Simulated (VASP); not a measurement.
# Al26N27 (a cell with a defect) in VASP: electric field gradients with PBE

Aim: the electric field gradients of Al26N27 (a cell with a defect) with PBE.

Everything below comes from runs of VASP 6.6.1. Logs are shortened: lines on timing, memory, paths and dates and some standing lists are left out, and cuts for length are marked.

## (1) The cell of the first run

The cell holds a defect, 53 atoms: a = 8.354 Å, b = 8.354 Å, c = 8.354 Å, α = 60.00°, β = 60.00°, γ = 60.00°.

## (2) Electric field gradients, PBE (atoms taken out)

Contents of INCAR:

```
  PREC = Accurate
  ENCUT = 520
  EDIFF = 1E-8
  ISMEAR = -1
  SIGMA = 0.01
  LREAL = Auto
  LASPH = T
  NELM = 60
  ALGO = Normal
  ISIF = 2
  LWAVE = F
  LCHARG = F
  GGA = PE
  LEFG = T
  NELECT = 216.0
  NBANDS = 138
```

Contents of KPOINTS:

```
regular mesh
0
Gamma
  3 3 3
```

Contents of POSCAR:

```
Al26N27
1.0
    0.0000000000      5.9070000000      5.9070000000
    5.9070000000      0.0000000000      5.9070000000
    5.9070000000      5.9070000000      0.0000000000
Al N
26 27
Direct
    0.0000000000      0.0000000000      0.3333333333
    0.0000000000      0.0000000000      0.6666666667
    0.0000000000      0.3333333333      0.0000000000
    0.0000000000      0.3333333333      0.3333333333
    0.0000000000      0.3333333333      0.6666666667
    0.0000000000      0.6666666667      0.0000000000
    0.0000000000      0.6666666667      0.3333333333
    0.0000000000      0.6666666667      0.6666666667
    0.3333333333      0.0000000000      0.0000000000
    0.3333333333      0.0000000000      0.3333333333
    0.3333333333      0.0000000000      0.6666666667
    0.3333333333      0.3333333333      0.0000000000
    0.3333333333      0.3333333333      0.3333333333
    0.3333333333      0.3333333333      0.6666666667
    0.3333333333      0.6666666667      0.0000000000
    0.3333333333      0.6666666667      0.3333333333
    0.3333333333      0.6666666667      0.6666666667
    0.6666666667      0.0000000000      0.0000000000
    0.6666666667      0.0000000000      0.3333333333
    0.6666666667      0.0000000000      0.6666666667
    0.6666666667      0.3333333333      0.0000000000
    0.6666666667      0.3333333333      0.3333333333
    0.6666666667      0.3333333333      0.6666666667
    0.6666666667      0.6666666667      0.0000000000
    0.6666666667      0.6666666667      0.3333333333
    0.6666666667      0.6666666667      0.6666666667
    0.1666666667      0.1666666667      0.1666666667
    0.1666666667      0.1666666667      0.5000000000
    0.1666666667      0.1666666667      0.8333333333
    0.1666666667      0.5000000000      0.1666666667
    0.1666666667      0.5000000000      0.5000000000
    0.1666666667      0.5000000000      0.8333333333
    0.1666666667      0.8333333333      0.1666666667
    0.1666666667      0.8333333333      0.5000000000
    0.1666666667      0.8333333333      0.8333333333
    0.5000000000      0.1666666667      0.1666666667
    0.5000000000      0.1666666667      0.5000000000
    0.5000000000      0.1666666667      0.8333333333
    0.5000000000      0.5000000000      0.1666666667
    0.5000000000      0.5000000000      0.5000000000
    0.5000000000      0.5000000000      0.8333333333
    0.5000000000      0.8333333333      0.1666666667
    0.5000000000      0.8333333333      0.5000000000
    0.5000000000      0.8333333333      0.8333333333
    0.8333333333      0.1666666667      0.1666666667
    0.8333333333      0.1666666667      0.5000000000
    0.8333333333      0.1666666667      0.8333333333
    0.8333333333      0.5000000000      0.1666666667
    0.8333333333      0.5000000000      0.5000000000
    0.8333333333      0.5000000000      0.8333333333
    0.8333333333      0.8333333333      0.1666666667
    0.8333333333      0.8333333333      0.5000000000
    0.8333333333      0.8333333333      0.8333333333
```

Potentials or basis: VASP PAW PBE potentials, release 64 (Al, N).

Started as:

```
$ cat potpaw_PBE.64/Al/POTCAR potpaw_PBE.64/N/POTCAR > POTCAR
$ mpirun -np 1 vasp_std > vasp.out
```

OUTCAR:

```text
PREC = Accurate
   ENCUT = 520
   EDIFF = 1E-8
   ISMEAR = -1
   LREAL = Auto
   LASPH = T
   NELM = 60
   ISIF = 2
   GGA = PE
   NELECT = 216.0

 ion  position               nearest neighbor table
   1  0.000  0.000  0.333-  33 1.97  45 1.97  34 1.97  27 1.97  46 1.97  52 1.97  19 2.78  22 2.78
                             3 2.78   4 2.78   7 2.78   9 2.78  10 2.78  16 2.78  20 2.78   8 2.78
   2  0.000  0.000  0.667-  35 1.97  47 1.97  28 1.97  46 1.97  34 1.97  53 1.97  20 2.78  23 2.78
                             5 2.78   6 2.78   8 2.78  11 2.78  17 2.78  18 2.78  10 2.78   4 2.78
   3  0.000  0.333  0.000-  29 1.97  45 1.97  32 1.97  27 1.97  48 1.97  50 1.97  21 2.78  22 2.78
                             1 2.78   4 2.78   5 2.78   9 2.78  12 2.78  14 2.78   8 2.78  24 2.78
   4  0.000  0.333  0.333-  27 1.97  46 1.97  48 1.97  28 1.97  30 1.97  49 1.97   1 2.78   3 2.78
                            10 2.78  12 2.78  13 2.78  22 2.78  23 2.78  25 2.78   2 2.78   6 2.78
   5  0.000  0.333  0.667-  28 1.97  29 1.97  47 1.97  50 1.97  49 1.97  31 1.97   2 2.78   3 2.78
                            11 2.78  14 2.78  21 2.78  23 2.78  13 2.78  26 2.78   4 2.78   7 2.78
   6  0.000  0.667  0.000-  35 1.97  51 1.97  30 1.97  48 1.97  32 1.97  53 1.97  24 2.78  25 2.78
                             2 2.78   7 2.78   8 2.78  15 2.78  17 2.78  18 2.78  12 2.78   4 2.78
   7  0.000  0.667  0.333-  30 1.97  33 1.97  51 1.97  52 1.97  31 1.97  49 1.97   1 2.78   6 2.78
                            15 2.78  16 2.78  19 2.78  25 2.78  13 2.78  26 2.78   5 2.78   4 2.78
   8  0.000  0.667  0.667-  53 1.97  34 1.97  32 1.97  50 1.97  52 1.97  31 1.97   2 2.78   6 2.78
                            17 2.78  20 2.78  24 2.78  26 2.78  14 2.78  16 2.78   3 2.78   1 2.78
   9  0.333  0.000  0.000-  29 1.97  33 1.97  27 1.97  38 1.97  42 1.97  44 1.97  15 2.78  16 2.78
[... 48 lines left out ...]
  40  0.500  0.500  0.500-  14 1.97  16 1.97  17 1.97  22 1.97  23 1.97  25 1.97
  41  0.500  0.500  0.833-  17 1.97  23 1.97  12 1.97  21 1.97  15 1.97  26 1.97
  42  0.500  0.833  0.167-  10 1.97  16 1.97  24 1.97  25 1.97   9 1.97  18 1.97
  43  0.500  0.833  0.500-  17 1.97  25 1.97  10 1.97  19 1.97  11 1.97  26 1.97
  44  0.500  0.833  0.833-  26 1.97  15 1.97  11 1.97  20 1.97  24 1.97   9 1.97
  45  0.833  0.167  0.167-  22 1.97   3 1.97  19 1.97  21 1.97   1 1.97
  46  0.833  0.167  0.500-   4 1.97  20 1.97  22 1.97  23 1.97   1 1.97   2 1.97
  47  0.833  0.167  0.833-  23 1.97   5 1.97  18 1.97  21 1.97   2 1.97
  48  0.833  0.500  0.167-   4 1.97  22 1.97  24 1.97  25 1.97   6 1.97   3 1.97
  49  0.833  0.500  0.500-  23 1.97  25 1.97   7 1.97   4 1.97   5 1.97  26 1.97
  50  0.833  0.500  0.833-  26 1.97  21 1.97   5 1.97   3 1.97  24 1.97   8 1.97
  51  0.833  0.833  0.167-  25 1.97   7 1.97  18 1.97  19 1.97   6 1.97
  52  0.833  0.833  0.500-  26 1.97  19 1.97   7 1.97   1 1.97  20 1.97   8 1.97
  53  0.833  0.833  0.833-   8 1.97  20 1.97  24 1.97  18 1.97   6 1.97   2 1.97

  LATTYP: Found a face centered cubic cell.
 ALAT       =    11.8140000000

  Lattice vectors:

 A1 = (   0.0000000000,   5.9070000000,   5.9070000000)
 A2 = (   5.9070000000,   0.0000000000,   5.9070000000)
 A3 = (   5.9070000000,   5.9070000000,   0.0000000000)

Analysis of symmetry for initial positions (statically):
=====================================================================
[... 767 lines left out ...]
      direct lattice vectors                 reciprocal lattice vectors
     0.000000000  5.907000000  5.907000000    -0.084645336  0.084645336  0.084645336
     5.907000000  0.000000000  5.907000000     0.084645336 -0.084645336  0.084645336
     5.907000000  5.907000000  0.000000000     0.084645336  0.084645336 -0.084645336

 POSITION                                       TOTAL-FORCE (eV/Angst)
 -----------------------------------------------------------------------------------
      1.96900      1.96900      0.00000        -2.112949     -2.112949      0.000000
      3.93800      3.93800      0.00000         2.112949      2.112949      0.000000
      1.96900      0.00000      1.96900        -2.112949     -0.000000     -2.112949
      3.93800      1.96900      1.96900        -0.113502      0.113502      0.113502
      5.90700      3.93800      1.96900        -0.000000      2.112949     -2.112949
      3.93800      0.00000      3.93800         2.112949     -0.000000      2.112949
[... 45 lines left out ...]
      7.87600      7.87600      9.84500         0.557279      0.557279     -0.557279
      9.84500      9.84500      9.84500        -0.557279     -0.557279     -0.557279
 -----------------------------------------------------------------------------------
    total drift:                               -0.000000     -0.000000      0.000000

  FREE ENERGIE OF THE ION-ELECTRON SYSTEM (eV)
  ---------------------------------------------------
  free  energy   TOTEN  =      -344.2036167202 eV

  energy  without entropy=     -344.2036167202  energy(sigma->0) =     -344.20361672

 Electric field gradients (V/A^2)
---------------------------------------------------------------------
 ion       V_xx      V_yy      V_zz      V_xy      V_xz      V_yz
---------------------------------------------------------------------
   1      -3.673    -3.673     7.346     0.783    -0.000    -0.000
   2      -3.673    -3.673     7.346     0.783    -0.000    -0.000
   3      -3.673     7.346    -3.673    -0.000     0.783    -0.000
   4      -0.000     0.000     0.000     0.165     0.165    -0.165
   5       7.346    -3.673    -3.673    -0.000    -0.000    -0.783
   6      -3.673     7.346    -3.673    -0.000     0.783    -0.000
[... 45 lines left out ...]
  52       0.000     0.000    -0.000    -3.560     3.560     3.560
  53       0.000    -0.000     0.000    -3.560    -3.560    -3.560
---------------------------------------------------------------------

 Electric field gradients after diagonalization (V/A^2)
 (convention: |V_zz| > |V_xx| > |V_yy|)
----------------------------------------------------------------------
 ion       V_xx      V_yy      V_zz     asymmetry (V_yy - V_xx)/ V_zz
----------------------------------------------------------------------
   1      -4.456    -2.890     7.346       0.213
   2      -4.456    -2.890     7.346       0.213
   3      -4.456    -2.890     7.346       0.213
   4       0.165     0.165    -0.330       0.000
   5      -4.456    -2.890     7.346       0.213
   6      -4.456    -2.890     7.346       0.213
[... 45 lines left out ...]
  52       3.560     3.560    -7.120       0.000
  53       3.560     3.560    -7.119       0.000
----------------------------------------------------------------------

           NMR quadrupolar parameters

 Cq : quadrupolar parameter    Cq=e*Q*V_zz/h
 eta: asymmetry parameters     (V_yy - V_xx)/ V_zz
 Q  : nuclear electric quadrupole moment in mb (millibarn)
----------------------------------------------------------------------
 ion       Cq(MHz)       eta       Q (mb)
----------------------------------------------------------------------
   1       0.018       0.213       1.000
   2       0.018       0.213       1.000
   3       0.018       0.213       1.000
   4      -0.001       0.000       1.000
   5       0.018       0.213       1.000
   6       0.018       0.213       1.000
[... 45 lines left out ...]
  52      -0.017       0.000       1.000
  53      -0.017       0.000       1.000
----------------------------------------------------------------------
```

Run time: 14 min. Hardware: 1 thread of Intel Xeon Platinum 8559C (Emerald Rapids), shared host; peak memory 0.6 GiB.

What came out:

```yaml
Free_energy: -344.2036 eV
Largest_force: 2.988 eV/Å
Largest_electric_field_gradient_by_atom: Al +7.3, -0.3, -15.7 (each value once); N -7.1, -20.3, -10.8, -0.0 (each value once) V/Å²
```

Forces in eV/Å, atoms in the order of the input:
```
Al  -2.113 -2.113  0.000
Al   2.113  2.113  0.000
Al  -2.113  0.000 -2.113
Al  -0.114  0.114  0.114
Al   0.000  2.113 -2.113
Al   2.113  0.000  2.113
Al   0.000 -2.113  2.113
Al   0.114 -0.114 -0.114
Al   0.000 -2.113 -2.113
Al   0.114 -0.114  0.114
Al   2.113  0.000 -2.113
Al   0.114  0.114 -0.114
Al  -0.114 -0.114 -0.114
Al   0.000  0.000 -1.665
Al   2.113 -2.113  0.000
Al   0.000 -1.665  0.000
Al   1.665  0.000  0.000
Al   0.000  2.113  2.113
Al  -2.113  0.000  2.113
Al  -0.114  0.114 -0.114
Al  -2.113  2.113  0.000
Al  -1.665  0.000  0.000
Al   0.000  1.665  0.000
Al  -0.114 -0.114  0.114
Al   0.000  0.000  1.665
Al   0.114  0.114  0.114
N    0.557  0.557  0.557
N   -0.557 -0.557  0.557
N    0.000  0.000  2.844
N   -0.557  0.557 -0.557
N    0.000  0.029  0.029
N   -0.029  0.000  0.029
N    0.000  2.844  0.000
N   -0.029  0.029  0.000
N   -2.844  0.000  0.000
N    0.557 -0.557 -0.557
N    0.029  0.000  0.029
N    0.000 -0.029  0.029
N    0.029  0.029  0.000
N    0.000  0.000  0.000
N   -0.029 -0.029  0.000
N    0.000  0.029 -0.029
N   -0.029  0.000 -0.029
N   -0.557  0.557  0.557
N    2.844  0.000  0.000
N    0.029 -0.029  0.000
N    0.000 -2.844  0.000
N    0.029  0.000 -0.029
N    0.000 -0.029 -0.029
N    0.557 -0.557  0.557
N    0.000  0.000 -2.844
N    0.557  0.557 -0.557
N   -0.557 -0.557 -0.557
```

Electric field gradients, principal values (V/Å²):
| atom | least | middle | greatest (by size) |
| --- | --- | --- | --- |
| 1 Al | -2.890 | -4.456 | 7.346 |
| 2 Al | -2.890 | -4.456 | 7.346 |
| 3 Al | -2.890 | -4.456 | 7.346 |
| 4 Al | 0.165 | 0.165 | -0.330 |
| 5 Al | -2.890 | -4.456 | 7.346 |
| 6 Al | -2.890 | -4.456 | 7.346 |
| 7 Al | -2.890 | -4.456 | 7.346 |
| 8 Al | 0.165 | 0.165 | -0.330 |
| 9 Al | -2.890 | -4.456 | 7.346 |
| 10 Al | 0.165 | 0.165 | -0.330 |
| 11 Al | -2.890 | -4.456 | 7.346 |
| 12 Al | 0.165 | 0.165 | -0.330 |
| 13 Al | 0.165 | 0.165 | -0.330 |
| 14 Al | 7.870 | 7.870 | -15.741 |
| 15 Al | -2.890 | -4.456 | 7.346 |
| 16 Al | 7.870 | 7.870 | -15.741 |
| 17 Al | 7.870 | 7.870 | -15.741 |
| 18 Al | -2.890 | -4.456 | 7.346 |
| 19 Al | -2.890 | -4.456 | 7.346 |
| 20 Al | 0.165 | 0.165 | -0.330 |
| 21 Al | -2.890 | -4.456 | 7.346 |
| 22 Al | 7.870 | 7.870 | -15.741 |
| 23 Al | 7.870 | 7.870 | -15.741 |
| 24 Al | 0.165 | 0.165 | -0.330 |
| 25 Al | 7.870 | 7.870 | -15.741 |
| 26 Al | 0.165 | 0.165 | -0.330 |
| 27 N | 3.560 | 3.560 | -7.119 |
| 28 N | 3.560 | 3.560 | -7.120 |
| 29 N | 10.175 | 10.175 | -20.349 |
| 30 N | 3.560 | 3.560 | -7.120 |
| 31 N | 5.045 | 5.788 | -10.833 |
| 32 N | 5.045 | 5.787 | -10.832 |
| 33 N | 10.175 | 10.175 | -20.349 |
| 34 N | 5.045 | 5.787 | -10.832 |
| 35 N | 10.175 | 10.175 | -20.349 |
| 36 N | 3.560 | 3.560 | -7.120 |
| 37 N | 5.045 | 5.788 | -10.833 |
| 38 N | 5.045 | 5.787 | -10.832 |
| 39 N | 5.045 | 5.788 | -10.833 |
| 40 N | -0.001 | -0.001 | 0.001 |
| 41 N | 5.045 | 5.788 | -10.833 |
| 42 N | 5.045 | 5.787 | -10.832 |
| 43 N | 5.045 | 5.788 | -10.833 |
| 44 N | 3.560 | 3.560 | -7.120 |
| 45 N | 10.175 | 10.175 | -20.349 |
| 46 N | 5.045 | 5.787 | -10.832 |
| 47 N | 10.175 | 10.175 | -20.349 |
| 48 N | 5.045 | 5.787 | -10.832 |
| 49 N | 5.045 | 5.788 | -10.833 |
| 50 N | 3.560 | 3.560 | -7.120 |
| 51 N | 10.175 | 10.175 | -20.349 |
| 52 N | 3.560 | 3.560 | -7.120 |
| 53 N | 3.560 | 3.560 | -7.119 |

Caveat: the cell carries a net charge on a neutralising background, which shifts energy and pressure; the cell differs from its parent crystal (atoms taken out); without QUAD_EFG the Cq values of the log hold for a quadrupole moment of 1 mb, not for the nuclei.
